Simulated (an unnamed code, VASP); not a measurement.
**TiO2: VASP beside the unnamed code**

```
Ti O
1.0
    -1.89344    1.89344    4.78798
     1.89344   -1.89344    4.78798
     1.89344    1.89344   -4.78798
Ti O
2 4
Direct
  0.00000 0.00000 0.00000
  0.75000 0.25000 0.50000
  0.20803 0.20803 0.00000
  0.95803 0.45803 0.50000
  0.54197 0.04197 0.50000
  0.79197 0.79197 0.00000
```

Alike in both runs: functional PBE; dispersion D3(BJ); k mesh 10 × 10 × 10; occupations gaussian, width 0.02 eV; no spin polarisation.

The unnamed code relaxed the structure, and its values are those at the end. VASP's run is a single point on that final structure, the one shown.

```csv
,VASP,unnamed code
version,VASP 6.6.1,unnamed code
potentials or method,"VASP PAW PBE potentials, release 64 (Ti_sv, O)","scalar-relativistic, plane waves, PAW"
plane-wave cutoff (eV),600,420
valence electrons in the cell,48,48
```

```csv
,VASP,unnamed code,unnamed code less VASP
gap on the k mesh at the Fermi level (eV),2.10,2.13,+0.026
least direct gap on the mesh (eV),2.43,2.46,+0.021
pressure (GPa),0.5,0.0,-0.47
rms of the force components (eV/Å),0.010,0.000,-0.0097
```

Cost of the runs:

|  | VASP | unnamed code |
| --- | --- | --- |
| wall time | not given | 17 s |
| run on | 1 core | 4 threads |
| processor | virtual AMD Turin | Arm Neoverse V2 |
| launch command | `mpirun -np 1 vasp_std > vasp.out` | `dft run input.yaml --threads 4 --pin off --max-ram 11264MiB --backend cpu --events-out ev --progress --plain --runs-dir out` |

Each time is that of a single run on a host shared with other jobs, which can slow it. The unnamed code's time covers its whole relaxation, of 6 steps. The unnamed code was a development build. These times show the scale of the cost.
